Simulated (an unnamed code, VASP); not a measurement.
AlN: VASP beside the unnamed code

File INCAR:

```
SYSTEM = AlN
PREC = Accurate
ENCUT = 520
EDIFF = 1E-6
ISMEAR = 0
SIGMA = 0.05
LREAL = .False.
LASPH = .True.
NELM = 80
ALGO = Normal
ISIF = 2
LWAVE = .False.
LCHARG = .True.
GGA = PS
LELF = .True.
LVHAR = .True.
NBANDS = 26
```

Contents of KPOINTS:

```
Automatic mesh
0
Gamma
  8 8 8
  0 0 0
```

File POSCAR:

```
AlN
1.0
   -3.1135599857      0.0000000000      0.0000000000
    0.0000000000      5.3928440876      0.0000000000
    1.5567799928     -2.6964220438     -4.9833504711
Al N
4 4
Direct
    1.0218527121      0.3385941251      0.9984838769
    0.5218527121      0.8385941251      0.9984838769
    0.2266311648      0.9098897518      0.4984838769
    0.7266311648      0.4098897518      0.4984838769
    0.7880608101      0.1545743361      0.6165216865
    0.2880608101      0.6545743361      0.6165216865
    0.0784608764      0.7119473504      0.1165216865
    0.5784608764      0.2119473504      0.1165216865
```

Input for the unnamed code:

```yaml
crystal:
  lattice:
    - [-3.1135599857, 0.0, 0.0]
    - [0.0, 5.3928440876, 0.0]
    - [1.5567799928, -2.6964220438, -4.9833504711]
  atoms:
    - { symbol: Al, position: [1.0218527121, 0.3385941251, 0.9984838769] }
    - { symbol: Al, position: [0.5218527121, 0.8385941251, 0.9984838769] }
    - { symbol: Al, position: [0.2266311648, 0.9098897518, 0.4984838769] }
    - { symbol: Al, position: [0.7266311648, 0.4098897518, 0.4984838769] }
    - { symbol: "N", position: [0.7880608101, 0.1545743361, 0.6165216865] }
    - { symbol: "N", position: [0.2880608101, 0.6545743361, 0.6165216865] }
    - { symbol: "N", position: [0.0784608764, 0.7119473504, 0.1165216865] }
    - { symbol: "N", position: [0.5784608764, 0.2119473504, 0.1165216865] }
basis:
  ecutwfc: 520.0
kpoints:
  mp_grid: { grid: [8, 8, 8] }
hamiltonian:
  xc: pbesol
  pseudopotentials: { kind: paw, paw: { folder: soft_1 } }
scf:
  occupations: { method: gaussian, width: 0.05 }
output:
  forces: true
  stress: true
  eigenvalues: true
```

Change from the starting cell: mode 4 frozen in at -0.070 Å and mode 15 at +0.070 Å (largest displacements).

Alike in both runs: task single point; functional PBEsol; k mesh 8 × 8 × 8; occupations gaussian, width 0.05 eV; no spin polarisation.

```csv
,VASP,unnamed code
version,VASP 6.6.1,unnamed code
potentials or method,"VASP PAW PBE potentials, release 64 (Al, N)","scalar-relativistic, plane waves, PAW"
plane-wave cutoff (eV),520,520
valence electrons in the cell,32,32
```

|  | VASP | unnamed code | unnamed code less VASP |
| --- | --- | --- | --- |
| gap on the k mesh at the Fermi level (eV) | 4.02 | 4.01 | -0.016 |
| least direct gap on the mesh (eV) | 4.02 | 4.01 | -0.016 |
| pressure (GPa) | 1.6 | 1.5 | -0.04 |
| traceless stress, the component that is largest in VASP (GPa) | 9.63 | 9.50 | -0.130 |
| rms of the force components (eV/Å) | 1.039 | 1.029 | -0.0094 |

VASP's potentials were made for PBE, not for PBEsol, and the unnamed code warns of the same on its side. Atom by atom the forces differ by 0.009 eV/Å (rms over components).

How long it took:

|  | VASP | unnamed code |
| --- | --- | --- |
| wall time | not given | 16 s |
| run on | 1 core | 2 threads |
| processor | Intel Xeon Platinum 8259CL (Skylake/Cascade Lake) | Arm Neoverse V1 |
| launch command | `mpirun -np 1 vasp_std > vasp.out` | `dft run input.yaml --threads 2 --pin off --max-ram 4096MiB --backend cpu --events-out ev --progress --plain --runs-dir out` |

Each run was timed once on a host shared with other jobs, which can slow it. A time includes anything else that the run computed. The unnamed code was a development build.
